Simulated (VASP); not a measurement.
Set up this calculation in VASP 6.6.1, as the native input.

* Task: single point
* Functional: PBE
* Potentials or basis: VASP PAW PBE potentials, release 64 (Mg, Se)
* Cutoff: 600 eV
* k mesh: 6 × 6 × 4
* Occupations: gaussian, width 0.02 eV
* Spin: non-collinear spin, zero start, spin-orbit coupling
* Starting moments: [[0.0, 0.0, 0.0], [0.0, 0.0, 0.0], [0.0, 0.0, 0.0], [0.0, 0.0, 0.0]] μB
* Dipole correction: no
* Further INCAR settings: ALGO = Normal; EDIFF = 1e-06; NBANDS = 30

The structure of MgSe lies in POSCAR:

```
MgSe
1.0
    4.0276379069      0.0000000000      0.0000000000
    0.0000000000      4.0276379069      0.0000000000
    0.0000000000      0.0000000000      5.4032669536
Mg Se
2 2
Direct
    0.0000000000      0.0000000000      0.0000000000
    0.5000000000      0.5000000000      0.5000000000
    0.5000000000      0.5000000000      0.0000000000
    0.0000000000      0.0000000000      0.5000000000
```

The input as run:

INCAR

```
SYSTEM = MgSe
PREC = Accurate
ENCUT = 600
EDIFF = 1E-6
ISMEAR = 0
SIGMA = 0.02
LREAL = .False.
LASPH = .True.
NELM = 200
ALGO = Normal
ISIF = 2
LWAVE = .False.
LCHARG = .True.
MAGMOM = 0 0 0 0 0 0 0 0 0 0 0 0
LORBIT = 11
LSORBIT = .True.
GGA_COMPAT = .False.
LORBMOM = .True.
GGA = PE
LVHAR = .True.
NBANDS = 30
```

KPOINTS

```
regular mesh
0
Gamma
  6 6 4
  0 0 0
```

Potentials or basis: VASP PAW PBE potentials, release 64 (Mg, Se).

Run with:

```console
$ cat potpaw_PBE.64/Mg/POTCAR potpaw_PBE.64/Se/POTCAR > POTCAR
$ mpirun -np 1 vasp_ncl > vasp.out
```

It gave:

The pressure is -2.4 GPa, the net moment is 0.00 μB per cell and the valence electrons inside the program's atomic spheres are Mg 0.27; Se 3.91.

Wall time 3.9 min on 1 thread of Oxide Virtual Turin-like Processor, on a shared host, peak memory 0.45 GiB.
